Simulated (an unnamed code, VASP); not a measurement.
## One calculation of Ti2Si3Ni, two programs

```xyz
12
Lattice="3.3448 0.0000 0.0000 0.0000 9.3377 0.0000 0.0000 0.0000 5.3189" Properties=species:S:1:pos:R:3 pbc="T T T"
Ti    1.6724    1.4981    1.9786
Ti    1.6724    7.8397    1.9786
Ti    0.0000    3.1708    3.3403
Ti    0.0000    6.1669    3.3403
Si    1.6724    1.5313    4.6413
Si    1.6724    4.6689    4.5940
Si    1.6724    7.8064    4.6413
Si    0.0000    0.0000    0.7249
Si    0.0000    3.1375    0.6777
Si    0.0000    6.2002    0.6777
Ni    1.6724    4.6689    1.6835
Ni    0.0000    0.0000    3.6354
```

Alike in both runs: functional PBE; k mesh 12 × 4 × 8; occupations gaussian, width 0.1 eV; no spin polarisation.

The unnamed code relaxed the structure, and its values are those at the end. VASP's run is a single point on that final structure, the one shown.

|  | VASP | unnamed code |
| --- | --- | --- |
| version | VASP 6.6.1 | unnamed code |
| potentials or method | VASP PAW PBE potentials, release 64 (Ti_sv, Si, Ni) | scalar-relativistic, plane waves, PAW |
| plane-wave cutoff (eV) | 520 | 420 |
| valence electrons in the cell | 92 | 108 |

|  | VASP | unnamed code | unnamed code less VASP |
| --- | --- | --- | --- |
| gap on the k mesh at the Fermi level (eV) | none | none | - |
| pressure (GPa) | 0.0 | 0.0 | -0.05 |
| rms of the force components (eV/Å) | 0.006 | 0.002 | -0.0041 |

A gap of «none» marks a metal or a gap that the smearing closes. The functional is the same, so the differences come from potentials, cutoffs and numerics. VASP's potentials hold 92 valence electrons a cell and the unnamed code's 108, so a difference there can come from the potentials and not from the codes.

Cost of the runs:

|  | unnamed code | VASP |
| --- | --- | --- |
| wall time | 212 s | not given |
| run on | 4 threads | 1 core |
| processor | Intel Xeon Platinum 8375C (Ice Lake) | Intel Xeon 8259CL |
| launch command | `dft run input.yaml --threads 4 --pin off --max-ram 8192MiB --backend cpu --events-out ev --progress --plain --runs-dir out` | `mpirun -np 1 vasp_std > vasp.out` |

Each time is that of a single run on a shared host, so it is rough. The unnamed code's time covers its whole relaxation, of 6 steps. The unnamed code was a development build.
